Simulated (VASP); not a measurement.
A run of VASP 6.6.1 is set up as follows.

File INCAR:

```
SYSTEM = Mg
PREC     = Accurate       ! precision mode
ENCUT    = 600            ! plane-wave cutoff, eV
EDIFF    = 1E-7           ! SCF threshold, eV
ISMEAR   = 0              ! smearing method
SIGMA    = 0.1            ! smearing width, eV
LREAL    = .False.        ! projectors in reciprocal space
LASPH    = .True.         ! aspherical terms in the spheres
NELM     = 120            ! most SCF steps
ALGO     = Normal         ! electronic algorithm
ISIF     = 3              ! what is computed and relaxed
LWAVE    = .False.        ! write WAVECAR
LCHARG   = .False.        ! write CHGCAR
GGA      = CA             ! functional
IBRION   = 2              ! ionic algorithm
NSW      = 100            ! ionic steps
EDIFFG   = -0.002         ! ionic threshold
GGA_COMPAT= .False.      
NELMIN   = 4
```

KPOINTS

```
Automatic mesh
0
Gamma
  15 15 8
  0 0 0
```

POSCAR

```
Mg
1.0
    3.2093000000      0.0000000000      0.0000000000
   -1.6046500000      2.7793353300      0.0000000000
    0.0000000000      0.0000000000      5.2103000000
Mg
2
Direct
    0.3333333300      0.6666666700      0.2500000000
    0.6666666700      0.3333333300      0.7500000000
```

Potentials or basis: VASP PAW LDA potentials, release 64 (Mg).

The run is started by

```bash
$ cat potpaw_LDA.64/Mg/POTCAR > POTCAR
$ mpirun -np 1 vasp_std > vasp.out
```

Problem. What does it give for the relaxed cell?

Solution. a = 3.138 Å, b = 3.138 Å, c = 5.025 Å, α = 90.00°, β = 90.00°, γ = 120.00°.

Problem. Estimate the relaxed volume.

Solution. 21.43 Å³/atom.

Problem. What does it give for the band gap on the k mesh?

Solution. Zero (bands 2 and 3 overlap by 2.05 eV).

Problem. Predict the space group after relaxing (to 0.1 Å).

Solution. P6_3/mmc (No. 194).

The path:
| step | energy change (eV) | largest force (eV/Å) | pressure (GPa) | volume (Å³) |
| --- | --- | --- | --- | --- |
| 1 | 0.0000 | 0.0000 | -2.81 | 46.47 |
| 2 | -0.0322 | 0.0000 | -0.85 | 43.79 |
| 3 | -0.0349 | 0.0000 | -0.02 | 42.87 |
| 4 | -0.0349 | 0.0000 | 0.04 | 42.80 |
| 5 | -0.0351 | 0.0000 | 0.04 | 42.81 |
| 6 | -0.0351 | 0.0000 | 0.03 | 42.82 |
| 7 | -0.0351 | 0.0000 | 0.03 | 42.82 |
| 8 | -0.0351 | 0.0000 | 0.00 | 42.85 |

LDA usually gives volumes a few per cent too small. Zero-point motion and thermal expansion aren't in these numbers.

Timing: the LDA cell relaxation behind this (2 atoms in its input) took 87 s of wall time on one MPI rank of Intel Xeon (Emerald Rapids). The host was shared with other jobs.
